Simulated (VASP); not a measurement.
# CaAl15N15 (a cell with a defect) in VASP: further runs

Aim: see how the results for CaAl15N15 (a cell with a defect) move with the level of theory and the settings. Levels: PBE, LDA. Tasks: single point.

Everything below comes from runs of VASP 6.6.1. Logs are shortened: lines on timing, memory, paths and dates and some standing lists are left out, and cuts for length are marked.

## Step 1: The cell of the first run

The cell holds a defect, 31 atoms: a = 6.260 Å, b = 6.260 Å, c = 10.035 Å, α = 90.00°, β = 90.00°, γ = 120.00°.

## Step 2: Single point, PBE, collinear spin

Input file INCAR:

```
SYSTEM = CaAl15N15
PREC     = Accurate       ! precision mode
ENCUT    = 520            ! plane-wave cutoff, eV
EDIFF    = 1E-6           ! SCF threshold, eV
ISMEAR   = -1             ! smearing method
SIGMA    = 0.01           ! smearing width, eV
LREAL    = Auto         
LASPH    = .True.         ! aspherical terms in the spheres
NELM     = 200            ! most SCF steps
ALGO     = Normal         ! electronic algorithm
ISIF     = 2              ! what is computed and relaxed
LWAVE    = .False.        ! write WAVECAR
LCHARG   = .False.        ! write CHGCAR
ISPIN    = 2              ! spin polarisation
MAGMOM   = 0.04 0 0 0 0.01 0 0 0 0.01 0 0 0 0 0.01 0 0.07 0.02 0 -0.01 0 0.01 0.01 0.02 0 0.01 0.01 0.02 0 0.01 0.01 0.01 ! initial moments
LORBIT   = 11             ! projections on sites
NUPDOWN  = 1.0            ! fixed moment
GGA      = PE             ! functional
NELECT   = 131.0        
NBANDS   = 90             ! bands
GGA_COMPAT= .False.
```

Input file KPOINTS:

```
Automatic mesh
0
Gamma
  1 1 1
  0 0 0
```

Input file POSCAR:

```
CaAl15N15
1.0
    6.2595139128      0.0000000578      0.0000000000
   -3.1297570064      5.4208980350      0.0000000000
    0.0000000000      0.0000000000     10.0348065929
Al Ca N
15 1 15
Direct
    0.3431255879      0.1581351415      0.2604631609
    0.3332665360      0.1693277121      0.7547178165
    0.1680763836      0.3331601841      0.9998838384
    0.3370513087      0.6681296336      0.2485785454
    0.1660852787      0.8405922478      0.4901606938
    0.3307811764      0.6698255728      0.7516559400
    0.1652545747      0.8336824406      1.0010633265
    0.8339515781      0.1645930449      0.2486306033
    0.6614916360      0.3356157381      0.4903655258
    0.8319454302      0.1712274799      0.7517058765
    0.6676260265      0.3358251614      1.0010518970
    0.8332535532      0.6673134756      0.2525122869
    0.6605968143      0.8411953630      0.4965735518
    0.8319453858      0.6710058910      0.7449601925
    0.6670761043      0.8338646606      0.9992928890
    0.1881274437      0.3140084136      0.4934702520
    0.1746512532      0.3281701071      0.1933483978
    0.3346201987      0.1667629819      0.9429867577
    0.1668202260      0.3347696282      0.7126935316
    0.3419258718      0.6998727985      0.4309778442
    0.1655569672      0.8270447559      0.1877059500
    0.3325837831      0.6715386225      0.9428402453
    0.1687014992      0.8394872771      0.6869579128
    0.8019537818      0.1596819605      0.4310261255
    0.6738891278      0.3347541626      0.1876505267
    0.8294344952      0.1680598663      0.9427207199
    0.6638289353      0.3348754213      0.6869757671
    0.8273515370      0.6739884353      0.4410716069
    0.6709498361      0.8307320916      0.1862716457
    0.8323434923      0.6690085548      0.9363086147
    0.6648535902      0.8370565774      0.6904545448
```

Potentials or basis: VASP PAW PBE potentials, release 64 (Al, Ca_sv, N).

Run with:

```console
cat potpaw_PBE.64/Al/POTCAR potpaw_PBE.64/Ca_sv/POTCAR potpaw_PBE.64/N/POTCAR > POTCAR
mpirun -np 1 vasp_gam > vasp.out
```

OUTCAR:

```text
SYSTEM = CaAl15N15
   PREC = Accurate
   ENCUT = 520
   EDIFF = 1E-6
   ISMEAR = -1
   LREAL = Auto
   LASPH = .True.
   NELM = 200
   ISIF = 2
   ISPIN = 2
   LORBIT = 11
   NUPDOWN = 1.0
   GGA = PE
   NELECT = 131.0

 ion  position               nearest neighbor table
   1  0.343  0.158  0.260-  25 1.94  21 1.94  17 1.95   5 2.88  16 2.88   9 2.88   4 3.05   8 3.05
                            12 3.13  12 3.13   7 3.14  11 3.14   8 3.21   4 3.21   3 3.23
   2  0.333  0.169  0.755-  19 1.85  18 1.89  23 1.91  27 1.92   3 3.04  16 3.06  11 3.07   7 3.07
                            10 3.12   6 3.12  14 3.13  14 3.13   6 3.14  10 3.14   9 3.19   5 3.20
   3  0.168  0.333  1.000-  18 1.89  22 1.92  26 1.92  17 1.94   2 3.04   8 3.08  10 3.09   4 3.09
                             6 3.09   7 3.12  11 3.12  15 3.13  15 3.13  11 3.14   7 3.14   1 3.23
   4  0.337  0.668  0.249-  20 1.84  21 1.89  29 1.92  17 1.93  13 3.05   1 3.05   5 3.06  15 3.08
                             7 3.08   3 3.09  12 3.11   8 3.11  16 3.12   8 3.15  12 3.15   1 3.21
   5  0.166  0.841  0.490-  20 1.82  28 1.90  23 1.97   1 2.88  16 2.90  12 2.99   4 3.06  13 3.09
                             9 3.10  14 3.13   9 3.16  13 3.17   6 3.19   2 3.20
   6  0.331  0.670  0.752-  19 1.86  23 1.91  31 1.91  22 1.92   7 3.07  15 3.08   3 3.09   2 3.12
                            10 3.12  13 3.12  14 3.13  14 3.13  10 3.14   2 3.14   5 3.19  16 3.24
   7  0.165  0.834  0.001-  21 1.87  22 1.88  18 1.90  30 1.92   2 3.07   6 3.07   4 3.08  12 3.10
                            11 3.12   3 3.12  15 3.12  15 3.14  14 3.14   3 3.14   1 3.14  11 3.14
   8  0.834  0.165  0.249-  24 1.84  25 1.89  29 1.92  17 1.93  13 3.04   1 3.05   9 3.06  15 3.08
                             3 3.08  11 3.09   4 3.11  12 3.11  16 3.12  12 3.15   4 3.15   1 3.21
   9  0.661  0.336  0.490-  24 1.82  28 1.90  27 1.97   1 2.88  16 2.90  12 2.99   8 3.06  13 3.09
                             5 3.10  14 3.14   5 3.16  13 3.17  10 3.19   2 3.19
  10  0.832  0.171  0.752-  19 1.86  27 1.91  31 1.91  26 1.92  11 3.07  15 3.09   3 3.09   2 3.12
                             6 3.12  13 3.12  14 3.13  14 3.13   6 3.14   2 3.14   9 3.19  16 3.24
  11  0.668  0.336  0.001-  25 1.87  26 1.88  18 1.90  30 1.92   2 3.07  10 3.07   8 3.09  12 3.10
                             7 3.12   3 3.12  15 3.12  15 3.14   3 3.14   1 3.14   7 3.14  14 3.15
  12  0.833  0.667  0.253-  29 1.89  28 1.89  21 1.92  25 1.92   9 2.99   5 2.99  13 3.09  11 3.10
                             7 3.10   4 3.11   8 3.11  15 3.12   1 3.13   1 3.13   8 3.15   4 3.15
  13  0.661  0.841  0.497-  24 1.85  20 1.85  28 1.89  31 1.95   8 3.04   4 3.05  12 3.09   9 3.09
                             5 3.09  14 3.10   6 3.12  10 3.12  16 3.14  16 3.15   5 3.17   9 3.17
  14  0.832  0.671  0.745-  31 1.89  27 1.91  23 1.92  30 1.92  13 3.10  15 3.11   6 3.13  10 3.13
                             2 3.13  10 3.13   2 3.13   5 3.13   6 3.13   9 3.14   7 3.14  11 3.15
  15  0.667  0.834  0.999-  29 1.88  30 1.90  26 1.90  22 1.90   4 3.08   8 3.08   6 3.08  10 3.09
                            14 3.11  12 3.12   7 3.12  11 3.12   3 3.13   3 3.13  11 3.14   7 3.14
  16  0.188  0.314  0.493-  20 2.20  24 2.20  19 2.21   1 2.88   5 2.90   9 2.90   2 3.06   8 3.12
                             4 3.12  13 3.14  13 3.15   6 3.24  10 3.24
  17  0.175  0.328  0.193-   4 1.93   8 1.93   3 1.94   1 1.95
  18  0.335  0.167  0.943-   2 1.89   3 1.89  11 1.90   7 1.90
  19  0.167  0.335  0.713-   2 1.85  10 1.86   6 1.86  16 2.21
  20  0.342  0.700  0.431-   5 1.82   4 1.84  13 1.85  16 2.20
  21  0.166  0.827  0.188-   7 1.87   4 1.89  12 1.92   1 1.94
  22  0.333  0.672  0.943-   7 1.88  15 1.90   6 1.92   3 1.92
  23  0.169  0.839  0.687-   6 1.91   2 1.91  14 1.92   5 1.97
  24  0.802  0.160  0.431-   9 1.82   8 1.84  13 1.85  16 2.20
  25  0.674  0.335  0.188-  11 1.87   8 1.89  12 1.92   1 1.94
  26  0.829  0.168  0.943-  11 1.88  15 1.90  10 1.92   3 1.92
  27  0.664  0.335  0.687-  10 1.91  14 1.91   2 1.92   9 1.97
  28  0.827  0.674  0.441-  12 1.89  13 1.89   9 1.90   5 1.90
  29  0.671  0.831  0.186-  15 1.88  12 1.89   8 1.92   4 1.92
  30  0.832  0.669  0.936-  15 1.90   7 1.92  11 1.92  14 1.92
  31  0.665  0.837  0.690-  14 1.89   6 1.91  10 1.91  13 1.95

  LATTYP: Found a hexagonal cell.
 ALAT       =     6.2595139128
 C/A-ratio  =     1.6031287306

  Lattice vectors:

 A1 = (   6.2595139128,   0.0000000578,   0.0000000000)
 A2 = (  -3.1297570064,   5.4208980350,   0.0000000000)
 A3 = (   0.0000000000,   0.0000000000,  10.0348065929)

Analysis of symmetry for initial positions (statically):
=====================================================================
 Subroutine PRICEL returns:
 Original cell was already a primitive cell.

 Routine SETGRP: Setting up the symmetry group for a
 hexagonal supercell.

 Subroutine GETGRP returns: Found  1 space group operations
 (whereof  1 operations were pure point group operations)
 out of a pool of 24 trial point group operations.

The static configuration has the point symmetry C_1 .

Analysis of symmetry for dynamics (positions and initial velocities):
=====================================================================
 Subroutine PRICEL returns:
 Original cell was already a primitive cell.

 Routine SETGRP: Setting up the symmetry group for a
[... 153 lines left out ...]
   NELM   =    200;   NELMIN=  2; NELMDL= -5     # of ELM steps
   EDIFF  = 0.1E-05   stopping-criterion for ELM
   LREAL  =      T    real-space projection
   EDIFFG = 0.1E-04   stopping-criterion for IOM
   NSW    =      0    number of steps for IOM
   IBRION =     -1    ionic relax: 0-MD 1-quasi-New 2-CG
   NFREE  =      0    steps in history (QN), initial steepest desc. (CG)
   ISIF   =      2    stress and relaxation
   ISYM   =      2    0-nonsym 1-usesym 2-fastsym
   POTIM  = 0.5000    time-step for ionic-motion
   TEBEG  =    0.0;   TEEND  =   0.0 temperature during run
   PSTRESS=    0.0 pullay stress
   NELECT =     131.0000    total number of electrons
   NUPDOWN=       1.0000    fix difference up-down
   EMIN   =  10.00;   EMAX   =-10.00  energy-range for DOS
   EFERMI =   0.00;   METHOD = LEGACY
   ISMEAR =    -1;   SIGMA  =   0.01  broadening in eV -4-tet -1-fermi 0-gaus
   EFERMI_NEDOS =   21; number of points for ismear=-14 and -15
   IALGO  =     38    algorithm
   IMIX   =      4    mixing-type and parameters
     AMIX     =   0.40;   BMIX     =  1.00
     AMIX_MAG =   1.60;   BMIX_MAG =  1.00
  volume/ion in A,a.u.               =      10.98        74.12
  Fermi-wavevector in a.u.,A,eV,Ry     =   1.190671  2.250041 19.288933  1.417697
  Thomas-Fermi vector in A             =   2.326750
   LORBIT       =     11    0 simple, 1 ext, 2 COOP (PROOUT), +10 PAW based schemes
   GGA     = PE    functional components
   LHFCALC =     F    Hartree Fock is set to
   AEXX    =    0.0000 exact exchange contribution
   IVDW    =     0    specifies the selected vdW correction
   LEPSILON=     F    determine dielectric tensor
   LRPA    =     F    only Hartree local field effects (RPA)
 spin polarized calculation
  energy-cutoff  :      520.00
  volume of cell :      340.50
 maximum number of plane-waves:      4582
 NGX is ok and might be reduce to    48

 number of electron     131.0000005 magnetization       1.0000010

 Free energy of the ion-electron system (eV)
  ---------------------------------------------------
  ext. energy  EPLUGINS =         0.00000000
  ---------------------------------------------------
  free energy    TOTEN  =      -205.11109730 eV

  energy without entropy =     -205.11109730  energy(sigma->0) =     -205.11109730

 E-fermi :   6.2785     XC(G=0): -10.7982

 val. band max:        9.0480411808   @ k =   0.0000   0.0000   0.0000
 cond. band min:       9.6102389623   @ k =   0.0000   0.0000   0.0000
 fundamental gap:      0.5621977815
 Fermi energy:         9.3107655912

 spin component 1

 k-point     1 :       0.0000    0.0000    0.0000
  band No.  band energies     occupation
      1     -31.3156      1.00000
      2     -12.7490      1.00000
      3     -12.6458      1.00000
      4     -12.6406      1.00000
      5      -9.1326      1.00000
      6      -8.3999      1.00000
[... 69 lines left out ...]
     76      11.3354      0.00000
     77      11.4676      0.00000
 Fermi energy:         6.2784845482

 spin component 2

 k-point     1 :       0.0000    0.0000    0.0000
  band No.  band energies     occupation
      1     -31.2381      1.00000
      2     -12.7246      1.00000
      3     -12.5394      1.00000
      4     -12.5142      1.00000
      5      -9.1161      1.00000
      6      -8.3943      1.00000
[... 69 lines left out ...]
     76      11.4243      0.00000
     77      11.5679      0.00000
 [bands above 77 left out]

------------------------ aborting loop because EDIFF is reached ----------------------------------------

  FORCE on cell =-STRESS in cart. coord.  units (eV):
  Direction    XX          YY          ZZ          XY          YZ          ZX
  --------------------------------------------------------------------------------------
  -------------------------------------------------------------------------------------
  Total       28.3387697     25.5632918     10.8226664     -2.5677309      0.4272412     -0.6003476
  in kB      133.3431525    120.2836239     50.9241747    -12.0820113      2.0103090     -2.8248314
  external PRESSURE =     101.5169837 kB  Pullay stress =       0.0000000 kB

 VOLUME and BASIS-vectors are now :
 -----------------------------------------------------------------------------
  energy-cutoff  :      520.00
  volume of cell :      340.50
      direct lattice vectors                 reciprocal lattice vectors
     6.259513913  0.000000058  0.000000000     0.159756813  0.092235641  0.000000000
    -3.129757006  5.420898035  0.000000000    -0.000000002  0.184471279  0.000000000
     0.000000000  0.000000000 10.034806593     0.000000000  0.000000000  0.099653141

 POSITION                                       TOTAL-FORCE (eV/Angst)
 -----------------------------------------------------------------------------------
      1.65287      0.85723      2.61370        -0.270318      0.136501     -2.033960
      1.55613      0.91791      7.57345         0.001367      0.014231     -1.227130
      0.00937      1.80603     10.03364        -0.290255      0.168681     -0.716338
      0.01869      3.62186      2.49444         0.107440     -0.180919     -0.998823
     -1.59124      4.55676      4.91867         1.169639      0.235419      1.587660
     -0.02586      3.63106      7.54272        -0.302081     -0.404318     -0.200449
[... 23 lines left out ...]
      3.11623      3.62663      9.39568        -0.028342      0.013101      0.496601
      1.54188      4.53760      6.92858        -0.073033      0.046333     -0.296386
 -----------------------------------------------------------------------------------
    total drift:                               -0.004592      0.009050      0.002697

  FREE ENERGIE OF THE ION-ELECTRON SYSTEM (eV)
  ---------------------------------------------------
  free  energy   TOTEN  =      -205.1110973033 eV

  energy  without entropy=     -205.1110973033  energy(sigma->0) =     -205.11109730

 total charge

# of ion       s       p       d       tot
------------------------------------------
    1        0.378   0.415   0.000   0.793
    2        0.345   0.456   0.000   0.801
    3        0.337   0.431   0.000   0.768
    4        0.346   0.453   0.000   0.800
    5        0.378   0.422   0.000   0.800
    6        0.341   0.448   0.000   0.789
[... 23 lines left out ...]
   30        1.196   2.677   0.000   3.872
   31        1.194   2.678   0.000   3.873
--------------------------------------------------
tot         25.435  52.608   0.499  78.542

 magnetization (x)

# of ion       s       p       d       tot
------------------------------------------
    1        0.038   0.026   0.000   0.064
    2        0.000   0.003   0.000   0.003
    3        0.001   0.001   0.000   0.002
    4       -0.000   0.000   0.000  -0.000
    5        0.003   0.015   0.000   0.018
    6        0.000   0.004   0.000   0.005
[... 23 lines left out ...]
   30        0.001   0.007   0.000   0.008
   31        0.001   0.006   0.000   0.007
--------------------------------------------------
tot          0.090   0.138   0.086   0.314
```

It took 3.2 min on 1 thread of Intel Xeon 8481C, shared host; peak memory 0.56 GiB.

What came out:

- Free energy: -205.1111 eV
- Largest force: 2.056 eV/Å
- Net moment: 1.00 μB per cell
- Site moments: Al +0.06, +0.00, -0.00, +0.02, +0.01 (each value once); Ca +0.10; N +0.01, +0.00, -0.01, -0.00, +0.02 (each value once) μB
- Valence electrons inside the program's atomic spheres: Al 0.79, 0.80, 0.77, 0.81 (each value once); Ca 8.48; N 3.84, 3.90, 3.89, 3.88, 3.85, 3.87 (each value once)

Forces on the atoms (eV/Å):
```
Al  -0.270  0.137 -2.034
Al   0.001  0.014 -1.227
Al  -0.290  0.169 -0.716
Al   0.107 -0.181 -0.999
Al   1.170  0.235  1.588
Al  -0.302 -0.404 -0.200
Al  -0.061 -0.085 -0.695
Al   0.218 -0.007 -1.001
Al   0.367 -1.117  1.608
Al   0.206  0.458 -0.215
Al   0.044  0.095 -0.707
Al   0.141 -0.062 -1.516
Al  -0.725  0.407  0.262
Al   0.598 -0.349 -0.042
Al  -0.170  0.103 -0.614
Ca  -0.615  0.350 -0.598
N   -0.452  0.208  0.507
N    0.265 -0.145  0.625
N   -0.296  0.186  1.461
N    0.362  0.178  0.316
N   -0.236  0.025  0.786
N    0.403  0.050  0.486
N   -0.323 -0.522  0.206
N    0.045 -0.386  0.310
N   -0.142  0.230  0.799
N    0.160 -0.330  0.508
N    0.277  0.464  0.229
N   -0.206  0.124 -0.051
N   -0.175  0.096  0.726
N   -0.028  0.013  0.497
N   -0.073  0.046 -0.296
```

Caveat: the k points lie up to 1.16 Å⁻¹ apart, too coarse for converged energies, forces and pressures; the cell carries a net charge on a neutralising background, which shifts energy and pressure; the cell is charged against a uniform background, so pressure and absolute levels hang on convention; the total moment is fixed, so each spin has its own Fermi level and the state may be an excited one.

## Step 3: Single point, LDA, collinear spin

Input file INCAR:

```
PREC = Accurate
ENCUT = 520
EDIFF = 1E-6
ISMEAR = -1
SIGMA = 0.01
LREAL = Auto
LASPH = True
NELM = 200
ALGO = Normal
ISIF = 2
LWAVE = False
LCHARG = False
ISPIN = 2
MAGMOM = 0.01 0 0 0 0.04 0 0 0 0.04 0 0 0 0 0 0 0.07 0 0 0 0.01 0.02 0 0.01 0.01 0.02 0 0.01 0.03 0 0 0
LORBIT = 11
NUPDOWN = 1.0
GGA = CA
NBANDS = 90
NELECT = 131.0
GGA_COMPAT = False
```

Input file KPOINTS:

```
Automatic mesh
0
Gamma
  1 1 1
  0.25 0.25 0.25
```

POSCAR is that of step 2.

Potentials or basis: VASP PAW LDA potentials, release 64 (Al, Ca_sv, N).

Run with:

```console
cat potpaw_LDA.64/Al/POTCAR potpaw_LDA.64/Ca_sv/POTCAR potpaw_LDA.64/N/POTCAR > POTCAR
mpirun -np 1 vasp_std > vasp.out
```

Run time: 12 min. Hardware: 1 thread of Intel Xeon 8481C, shared host; peak memory 0.52 GiB.

It converged, with:

* Free energy: -238.9173 eV
* Largest force: 0.519 eV/Å
* Net moment: 1.00 μB per cell
* Site moments: Al +0.01, -0.00, +0.00, +0.06, +0.07 (each value once); Ca +0.09; N +0.00, -0.00, +0.01, +0.07 (each value once) μB
* Valence electrons inside the program's atomic spheres: Al 0.80, 0.84, 0.81, 0.85, 0.83, 0.82 (each value once); Ca 8.48; N 3.76, 3.82, 3.84, 3.80, 3.81, 3.77, 3.79 (each value once)

Forces on the atoms (eV/Å):
```
Al  -0.054  0.009 -0.180
Al   0.131 -0.059  0.025
Al  -0.105  0.060  0.022
Al   0.165 -0.075  0.050
Al   0.024 -0.137  0.135
Al   0.099 -0.087  0.013
Al  -0.102  0.076  0.021
Al   0.164 -0.108  0.051
Al   0.125  0.056  0.145
Al   0.128 -0.051 -0.001
Al  -0.112  0.052  0.007
Al   0.070 -0.026 -0.081
Al  -0.244  0.131  0.009
Al   0.145 -0.083  0.039
Al  -0.118  0.070  0.039
Ca  -0.443  0.248 -0.108
N   -0.210  0.062  0.037
N    0.192 -0.109  0.033
N   -0.182  0.129 -0.015
N    0.274 -0.100 -0.022
N   -0.081  0.124 -0.017
N    0.210 -0.091 -0.076
N   -0.198  0.051  0.101
N    0.235 -0.174 -0.031
N   -0.152  0.063  0.000
N    0.187 -0.089 -0.049
N   -0.163  0.060  0.126
N    0.168 -0.088 -0.102
N   -0.164  0.087 -0.057
N    0.158 -0.096  0.005
N   -0.146  0.095 -0.120
```

Caveat: the k points lie up to 0.58 Å⁻¹ apart; the cell carries a net charge on a neutralising background, which shifts energy and pressure; the cell is charged against a uniform background, so pressure and absolute levels hang on convention; the total moment is fixed, so each spin has its own Fermi level and the state may be an excited one.
